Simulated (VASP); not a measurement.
Input of a VASP 6.6.1 run:

The input INCAR:

```
PREC = Accurate ; ENCUT = 520
EDIFF = 1E-6 ; ISMEAR = -1
SIGMA = 0.05 ; LREAL = False
LASPH = True ; NELM = 200
ALGO = Normal ; ISIF = 2
LWAVE = False ; LCHARG = False
GGA = PE ; NBANDS = 34
GGA_COMPAT = False ; LMAXMIX = 6
```

Contents of KPOINTS:

```
regular mesh
0
Gamma
  3 3 3
```

Contents of POSCAR:

```
La3GaN
1.0
    4.9656860000     -0.0038090000      0.0039130000
   -0.0038090000      4.9573950000      0.0289930000
    0.0039130000      0.0289930000      4.9972280000
Ga N La
1 1 3
Direct
    0.0100675356     -0.0150693889      0.9903859725
    0.4868238381      0.5014392431      0.5107755400
    0.4730919348      0.4871544747      0.0055134009
    0.9890077734      0.4769094146      0.5089429536
    0.4859551357      0.0132800657      0.4916866768
```

Potentials or basis: VASP PAW PBE potentials, release 64 (Ga_d, N, La).

Launch:

```sh
$ cat potpaw_PBE.64/Ga_d/POTCAR potpaw_PBE.64/N/POTCAR potpaw_PBE.64/La/POTCAR > POTCAR
$ mpirun -np 1 vasp_std > vasp.out
```

Problem. What does it give for the pressure?

Solution. 4.8 GPa.

Problem. Estimate the largest force.

Solution. 1.074 eV/Å.

Problem. Predict the band gap on the k mesh.

Solution. Zero (an odd number of electrons rules out a gap without spin polarisation).

Forces in eV/Å, atoms in the order of the input:
```
Ga  -0.232  0.023  0.098
N   -0.009  0.016 -0.197
La   0.327  0.445 -0.074
La  -0.259  0.559 -0.014
La   0.173 -1.044  0.187
```

Caveat: the k points lie up to 0.42 Å⁻¹ apart, too coarse for converged energies and pressures of a metal; spin-orbit coupling is left out, which moves the levels of the heavy elements; forces of over 1 eV/Å act on the atoms, so gaps and moduli don't describe the material at rest.

Run time: the PBE single point behind this (5 atoms in its input) took 75 s on one MPI rank of Intel Xeon 8481C. The host was shared, so the time is rough.
